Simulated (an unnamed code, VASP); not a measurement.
# Two plane-wave programs on Ga2GeO5

```
Ga Ge O
1.0
     0.00000    3.70761    3.70761
     3.70761    0.00000    3.70761
     3.70761    3.70761    0.00000
Ga Ge O
2 1 5
Cartesian
  0.0000 0.0000 0.0000
  3.7076 3.7076 3.7076
  5.5614 5.5614 5.5614
  2.8347 2.8347 2.8347
  4.5805 4.5805 2.8347
  4.5805 2.8347 4.5805
  2.8347 4.5805 4.5805
  1.8538 1.8538 1.8538
```

Alike in both runs: task relaxation of cell and atoms; functional PBE; k mesh 3 × 3 × 3; occupations gaussian, width 0.15 eV; no spin polarisation.

|  | VASP | unnamed code |
| --- | --- | --- |
| version | VASP 6.6.1 | unnamed code |
| potentials or method | VASP PAW PBE potentials, release 64 (Ga_d, Ge_d, O) | scalar-relativistic, plane waves, PAW |
| plane-wave cutoff (eV) | 600 | 420 |
| valence electrons in the cell | 70 | 70 |

|  | VASP | unnamed code | unnamed code less VASP |
| --- | --- | --- | --- |
| gap on the k mesh at the Fermi level, each at its own relaxed structure (eV) | none | none | - |
| relaxed volume (Å³/atom) | 17.06 | 17.18 | +0.127 |
| relaxed length of the cell vector where the two differ most in proportion (Å) | 5.779 | 5.793 | +0.0143 |

A gap of «none» marks a metal or a gap that the smearing closes.

The k mesh is coarse, so the values compare programs but aren't converged. Noted on VASP's run: the volume moved by over 15 %.

Run times:

|  | VASP | unnamed code |
| --- | --- | --- |
| wall time | not given | 53 s |
| run on | 1 core | 1 thread |
| processor | Intel Xeon 8481C | Intel Xeon at 2.5 GHz (Skylake/Cascade Lake) |
| launch command | `mpirun -np 1 vasp_std > vasp.out` | `dft run input.yaml --threads 1 --pin off --max-ram 2560MiB --backend cpu --events-out ev --progress --plain --runs-dir out` |

Each time is that of a single run on a host shared with other jobs, which can slow it. The unnamed code's time covers its whole relaxation, of 9 steps. The unnamed code was a development build. These times show the scale of the cost.
